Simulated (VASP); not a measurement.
# Ba3Yb2TeO5 in VASP: single point with PBE

Aim: the single point of Ba3Yb2TeO5 with PBE.

Program: VASP 6.6.1. These are calculated values, not measurements. Logs are shortened: lines on timing, memory, paths and dates and some standing lists are left out, and cuts for length are marked.

## 1. The cell of the first run

The cell holds a disordered packing, 11 atoms: a = 6.727 Å, b = 5.859 Å, c = 6.589 Å, α = 89.96°, β = 88.33°, γ = 103.57°.

## 2. Single point, PBE

The input, POSCAR:

```
Ba3Yb2TeO5
1.0
    6.7008150000     -0.5833140000      0.1325810000
   -0.8893210000      5.7661180000      0.5364650000
    0.0104010000     -0.6047670000      6.5616340000
Yb Ba Te O
2 3 1 5
Direct
    0.2560530000      0.1009730000      0.5582770000
    0.6247360000      0.5731070000      0.4752430000
    0.8886480000      0.1872780000      0.2384900000
    0.3922800000      0.1662880000      0.0513670000
    0.1308770000      0.5665410000      0.8105470000
    0.0974300000      0.7251420000      0.2643350000
    0.0192890000      0.0655320000      0.8700550000
    0.6150980000      0.0358840000      0.5465250000
    0.5419270000      0.6230220000      0.9183450000
    0.7151310000      0.5477820000      0.0984240000
    0.4805100000      0.7303610000      0.1645310000
```

The input, INCAR.step1:

```
SYSTEM = Ba3Yb2TeO5
ALGO     = Normal         ! electronic algorithm
AMIX     = 0.1          
AMIX_MAG = 0.4          
BMIX     = 1E-4         
BMIX_MAG = 1E-4         
EDIFF    = 1E-6           ! SCF threshold, eV
ENCUT    = 520            ! plane-wave cutoff, eV
GGA      = PE             ! functional
GGA_COMPAT= .FALSE.      
ISIF     = 2              ! what is computed and relaxed
ISMEAR   = -1             ! smearing method
KPAR     = 4            
LASPH    = .TRUE.         ! aspherical terms in the spheres
LCHARG   = .TRUE.         ! write CHGCAR
LMAXMIX  = 6              ! l up to which the mixer works
LORBIT   = 11             ! projections on sites
LREAL    = .FALSE.        ! projectors in reciprocal space
LWAVE    = .FALSE.        ! write WAVECAR
NBANDS   = 68             ! bands
NEDOS    = 2001           ! points of the DOS
NELM     = 300            ! most SCF steps
PREC     = Accurate       ! precision mode
SIGMA    = 0.1            ! smearing width, eV
```

The input, KPOINTS.step1:

```
Automatic mesh
0
Gamma
  3 3 3
  0.5 0.5 0.5
```

The input, INCAR.step2:

```
SYSTEM = Ba3Yb2TeO5
ALGO     = Normal         ! electronic algorithm
EDIFF    = 1E-6           ! SCF threshold, eV
ENCUT    = 520            ! plane-wave cutoff, eV
GGA      = PE             ! functional
GGA_COMPAT= .FALSE.      
ICHARG   = 11             ! starting density
ISIF     = 2              ! what is computed and relaxed
ISMEAR   = -5             ! smearing method
KPAR     = 4            
LASPH    = .TRUE.         ! aspherical terms in the spheres
LCHARG   = .FALSE.        ! write CHGCAR
LMAXMIX  = 6              ! l up to which the mixer works
LORBIT   = 10             ! projections on sites
LREAL    = .FALSE.        ! projectors in reciprocal space
LWAVE    = .FALSE.        ! write WAVECAR
NBANDS   = 68             ! bands
NEDOS    = 1001           ! points of the DOS
NELM     = 200            ! most SCF steps
PREC     = Accurate       ! precision mode
SIGMA    = 0.1            ! smearing width, eV
```

The input, KPOINTS.step2:

```
k-points
0
G
  5 5 5
  0 0 0
```

Potentials or basis: VASP PAW PBE potentials, release 64 (Yb, Ba_sv, Te, O).

On the command line:

```sh
cat potpaw_PBE.64/Yb/POTCAR potpaw_PBE.64/Ba_sv/POTCAR potpaw_PBE.64/Te/POTCAR potpaw_PBE.64/O/POTCAR > POTCAR
cp INCAR.step1 INCAR
cp KPOINTS.step1 KPOINTS
mpirun -np 4 vasp_std > vasp.out
cp INCAR.step2 INCAR
cp KPOINTS.step2 KPOINTS
mpirun -np 4 vasp_std > vasp.out
```

OUTCAR:

```text
SYSTEM = Ba3Yb2TeO5
   EDIFF = 1E-6
   ENCUT = 520
   GGA = PE
   ICHARG = 11
   ISIF = 2
   ISMEAR = -5
   LASPH = .TRUE.
   LORBIT = 10
   LREAL = .FALSE.
   NELM = 200
   PREC = Accurate

 ion  position               nearest neighbor table
   1  0.256  0.101  0.558-   8 2.53   7 2.54   6 2.96   2 3.29   4 3.40   3 3.42   4 3.43   5 3.45
                             5 3.46
   2  0.625  0.573  0.475-  10 2.55  11 2.55   8 2.77   1 3.29   6 3.35   3 3.52   4 3.80   3 3.92
                             5 3.93   5 4.12
   3  0.889  0.187  0.238-   8 2.70   7 2.71  10 2.81   6 3.14   6 3.34   1 3.42   2 3.52   4 3.57
                             4 3.60   5 3.68   2 3.92   5 4.52
   4  0.392  0.166  0.051-   7 2.75  10 2.75   9 2.76  11 2.86   6 3.16  11 3.31   1 3.40   1 3.43
                             3 3.57   3 3.60   5 3.63   2 3.80   5 3.90
   5  0.131  0.567  0.811-   9 2.82   7 2.88   6 3.15   7 3.21  10 3.31  11 3.34   1 3.45   1 3.46
                             4 3.63   3 3.68   6 3.74   4 3.90   2 3.93   2 4.12   3 4.52
   6  0.097  0.725  0.264-  11 2.63  10 2.79   1 2.96   3 3.14   5 3.15   4 3.16   3 3.34   2 3.35
                             5 3.74
   7  0.019  0.066  0.870-   1 2.54   3 2.71   4 2.75   5 2.88   5 3.21
   8  0.615  0.036  0.547-   1 2.53   3 2.70   2 2.77
   9  0.542  0.623  0.918-  10 1.81  11 1.81   4 2.76   5 2.82
  10  0.715  0.548  0.098-   9 1.81   2 2.55   4 2.75   6 2.79   3 2.81   5 3.31
  11  0.481  0.730  0.165-   9 1.81   2 2.55   6 2.63   4 2.86   4 3.31   5 3.34

  LATTYP: Found a triclinic cell.
 ALAT       =     7.8155321229
 B/A-ratio  =     0.7496492804
 C/A-ratio  =     0.8431227700
 COS(alpha) =     0.0006133414
 COS(beta)  =     0.0255551340
 COS(gamma) =     0.5476093151

  Lattice vectors:

 A1 = (   5.8114940000,   5.1828040000,   0.6690460000)
 A2 = (  -0.8893210000,   5.7661180000,   0.5364650000)
 A3 = (   0.0104010000,  -0.6047670000,   6.5616340000)

Analysis of symmetry for initial positions (statically):
=====================================================================
 Subroutine PRICEL returns:
 Original cell was already a primitive cell.

 Routine SETGRP: Setting up the symmetry group for a
 triclinic supercell.

 Subroutine GETGRP returns: Found  1 space group operations
 (whereof  1 operations were pure point group operations)
 out of a pool of  2 trial point group operations.

The static configuration has the point symmetry C_1 .

Analysis of symmetry for dynamics (positions and initial velocities):
=====================================================================
 Subroutine PRICEL returns:
 Original cell was already a primitive cell.

 Routine SETGRP: Setting up the symmetry group for a
 triclinic supercell.

 Subroutine GETGRP returns: Found  1 space group operations
 (whereof  1 operations were pure point group operations)
 out of a pool of  2 trial point group operations.

The dynamic configuration has the point symmetry C_1 .

 Subroutine INISYM returns: Found  1 space group operations
 (whereof  1 operations are pure point group operations),
 and found     1 'primitive' translations

----------------------------------------------------------------------------------------

                                     Primitive cell

  volume of cell :     252.3566

  direct lattice vectors                    reciprocal lattice vectors
     6.700815000 -0.583314000  0.132581000     0.151212976  0.023145734  0.001893585
    -0.889321000  5.766118000  0.536465000     0.014849274  0.174225349  0.016034313
     0.010401000 -0.604767000  6.561634000    -0.004269376 -0.014711958  0.151051872

  length of vectors
     6.727462717  5.858908032  6.589453092     0.152985865  0.175590639  0.151826669

  position of ions in fractional coordinates (direct lattice)
     0.256053000  0.100973000  0.558277000
     0.624736000  0.573107000  0.475243000
     0.888648000  0.187278000  0.238490000
     0.392280000  0.166288000  0.051367000
     0.130877000  0.566541000  0.810547000
     0.097430000  0.725142000  0.264335000
     0.019289000  0.065532000  0.870055000
     0.615098000  0.035884000  0.546525000
     0.541927000  0.623022000  0.918345000
     0.715131000  0.547782000  0.098424000
[... 38 lines left out ...]

 Subroutine IBZKPT returns following result:
 ===========================================

 Found     63 irreducible k-points:

 Following reciprocal coordinates:
            Coordinates               Weight
  0.000000  0.000000  0.000000      1.000000
  0.200000  0.000000 -0.000000      2.000000
  0.400000 -0.000000  0.000000      2.000000
 -0.000000  0.200000 -0.000000      2.000000
  0.200000  0.200000  0.000000      2.000000
  0.400000  0.200000 -0.000000      2.000000
[... 16 lines left out ...]
 -0.200000  0.200000  0.200000      2.000000
 -0.000000  0.400000  0.200000      2.000000
 [... further k-points ...]
   k-points           NKPTS =     63   k-points in BZ     NKDIM =     63   number of bands    NBANDS=     68
   number of dos      NEDOS =   1001   number of ions     NIONS =     11
   total plane-waves  NPLWV = 120000
   dimension x,y,z NGX =    50 NGY =   48 NGZ =   50
   dimension x,y,z NGXF=   100 NGYF=   96 NGZF=  100
   ions per type =               2   3   1   5
   NGX,Y,Z   is equivalent  to a cutoff of  12.36, 13.62, 12.61 a.u.
   NGXF,Y,Z  is equivalent  to a cutoff of  24.71, 27.24, 25.23 a.u.
 SYSTEM =  Ba3Yb2TeO5
   PREC   = accura    normal or accurate (medium, high low for compatibility)
   ISTART =      0    job   : 0-new  1-cont  2-samecut
   ICHARG =     11    charge: 1-file 2-atom 10-const
   ISPIN  =      1    spin polarized calculation?
   LNONCOLLINEAR =      F non collinear calculations
   LSORBIT =      F    spin-orbit coupling
   LASPH  =      T    aspherical Exc in radial PAW
   ENCUT  =  520.0 eV  38.22 Ry    6.18 a.u.  12.51 10.89 12.25*2*pi/ulx,y,z
   NELM   =    200;   NELMIN=  2; NELMDL=  0     # of ELM steps
   EDIFF  = 0.1E-05   stopping-criterion for ELM
   LREAL  =      F    real-space projection
   EDIFFG = 0.1E-04   stopping-criterion for IOM
   NSW    =      0    number of steps for IOM
   IBRION =     -1    ionic relax: 0-MD 1-quasi-New 2-CG
   NFREE  =      0    steps in history (QN), initial steepest desc. (CG)
   ISIF   =      2    stress and relaxation
   ISYM   =      2    0-nonsym 1-usesym 2-fastsym
   POTIM  = 0.5000    time-step for ionic-motion
   TEBEG  =    0.0;   TEEND  =   0.0 temperature during run
   PSTRESS=    0.0 pullay stress
   NELECT =     114.0000    total number of electrons
   NUPDOWN=      -1.0000    fix difference up-down
   EMIN   =  10.00;   EMAX   =-10.00  energy-range for DOS
   EFERMI =   0.00;   METHOD = LEGACY
   ISMEAR =    -5;   SIGMA  =   0.10  broadening in eV -4-tet -1-fermi 0-gaus
   EFERMI_NEDOS =   21; number of points for ismear=-14 and -15
   IALGO  =     38    algorithm
   IMIX   =      4    mixing-type and parameters
     AMIX     =   0.40;   BMIX     =  1.00
     AMIX_MAG =   1.60;   BMIX_MAG =  1.00
  volume/ion in A,a.u.               =      22.94       154.82
  Fermi-wavevector in a.u.,A,eV,Ry     =   1.256141  2.373761 21.468483  1.577889
  Thomas-Fermi vector in A             =   2.389863
   LORBIT       =     10    0 simple, 1 ext, 2 COOP (PROOUT), +10 PAW based schemes
   GGA     = PE    functional components
   LHFCALC =     F    Hartree Fock is set to
   AEXX    =    0.0000 exact exchange contribution
   IVDW    =     0    specifies the selected vdW correction
   LEPSILON=     F    determine dielectric tensor
   LRPA    =     F    only Hartree local field effects (RPA)
 non-spin polarized calculation
 Fermi weights with tetrahedron method with Bloechl corrections
  energy-cutoff  :      520.00
  volume of cell :      252.36
 maximum number of plane-waves:      6818
 NGX is ok and might be reduce to    50

 number of electron     114.0000015 magnetization

 Free energy of the ion-electron system (eV)
  ---------------------------------------------------
  ext. energy  EPLUGINS =         0.00000000
  ---------------------------------------------------
  free energy    TOTEN  =       -50.91760762 eV

  energy without entropy =      -50.91760762  energy(sigma->0) =      -50.91760762

 E-fermi :   3.2139     XC(G=0):  -9.4693

 val. band max:        3.2036813974   @ k =   0.4000  -0.4000   0.4000
 cond. band min:       3.2363997992   @ k =  -0.4000   0.2000  -0.0000
 fundamental gap:      0.0327184018
 Fermi energy:         3.2138603883

 k-point     1 :       0.0000    0.0000    0.0000
  band No.  band energies     occupation
      1     -48.6150      2.00000
      2     -48.5834      2.00000
      3     -25.2567      2.00000
      4     -24.8289      2.00000
      5     -24.6013      2.00000
      6     -21.1531      2.00000
[... 1693 lines left out ...]
     67       6.0700      0.00000
     68       6.2490      0.00000

 [... further k-points ...]

------------------------ aborting loop because EDIFF is reached ----------------------------------------

  FORCE on cell =-STRESS in cart. coord.  units (eV):
  Direction    XX          YY          ZZ          XY          YZ          ZX
  --------------------------------------------------------------------------------------
  -------------------------------------------------------------------------------------
  Total      -53.6002333    -54.7060578    -55.0643807     -0.6108377     -1.1310679      3.5443595
  in kB     -340.3005081   -347.3212359   -349.5961784     -3.8781246     -7.1809943     22.5026508
  external PRESSURE =    -345.7393075 kB  Pullay stress =       0.0000000 kB

 VOLUME and BASIS-vectors are now :
 -----------------------------------------------------------------------------
  energy-cutoff  :      520.00
  volume of cell :      252.36
      direct lattice vectors                 reciprocal lattice vectors
     6.700815000 -0.583314000  0.132581000     0.151212976  0.023145734  0.001893585
    -0.889321000  5.766118000  0.536465000     0.014849274  0.174225349  0.016034313
     0.010401000 -0.604767000  6.561634000    -0.004269376 -0.014711958  0.151051872

 POSITION                                       TOTAL-FORCE (eV/Angst)
 -----------------------------------------------------------------------------------
      1.63177      0.09524      3.75133         1.101902     -1.446896      1.318491
      3.68151      2.65277      3.50865        -0.474328      2.552573     -0.806121
      5.79060      0.41728      1.78317        -1.638132     -1.662535     -0.455518
      2.48125      0.69895      0.47827         1.540440      0.452366     -0.622482
      0.38158      2.70021      5.63979        -0.719110      0.242546     -0.387167
      0.01073      3.96456      2.13640        -0.418212     -1.023962      2.120488
      0.08002     -0.15957      5.74670         2.239772      1.238851     -0.774351
      4.09543     -0.48240      3.68690        -1.612658      0.788815     -0.619380
      3.08684      2.72092      6.43192        -0.730441     -0.504591     -0.652953
      4.30583      2.68191      1.03450         2.569696     -1.873778      0.417249
      2.57199      3.83156      1.53511        -1.858930      1.236611      0.461745
 -----------------------------------------------------------------------------------
    total drift:                                0.003545     -0.001174      0.048236

  FREE ENERGIE OF THE ION-ELECTRON SYSTEM (eV)
  ---------------------------------------------------
  free  energy   TOTEN  =       -50.9176076227 eV

  energy  without entropy=      -50.9176076227  energy(sigma->0) =      -50.91760762

 total charge

# of ion       s       p       d       f       tot
--------------------------------------------------
    1        2.209   6.014   0.364  13.699  22.287
    2        2.145   5.974   0.273  13.708  22.100
    3        2.022   5.581   0.435   0.000   8.038
    4        2.021   5.583   0.423   0.000   8.027
    5        2.020   5.580   0.367   0.000   7.968
    6        1.382   2.067   0.039   0.000   3.487
    7        1.567   3.298   0.000   0.000   4.865
    8        1.570   3.257   0.000   0.000   4.827
    9        1.607   3.105   0.000   0.000   4.711
   10        1.610   3.172   0.000   0.000   4.782
   11        1.610   3.165   0.000   0.000   4.775
--------------------------------------------------
tot         19.763  46.796   1.902  27.407  95.867
```

Wall time 42 min (4 MPI ranks of Intel Xeon Platinum 8259CL at 2.50GHz (Skylake/Cascade Lake), shared host); peak memory 1 GiB.

Results:

- Valence electrons inside the program's atomic spheres: Yb 22.29, 22.10; Ba 8.04, 8.03, 7.97; Te 3.49; O 4.87, 4.83, 4.71, 4.78 (each value once)

Caveat: spin-orbit coupling is left out, which moves the levels of the heavy elements.
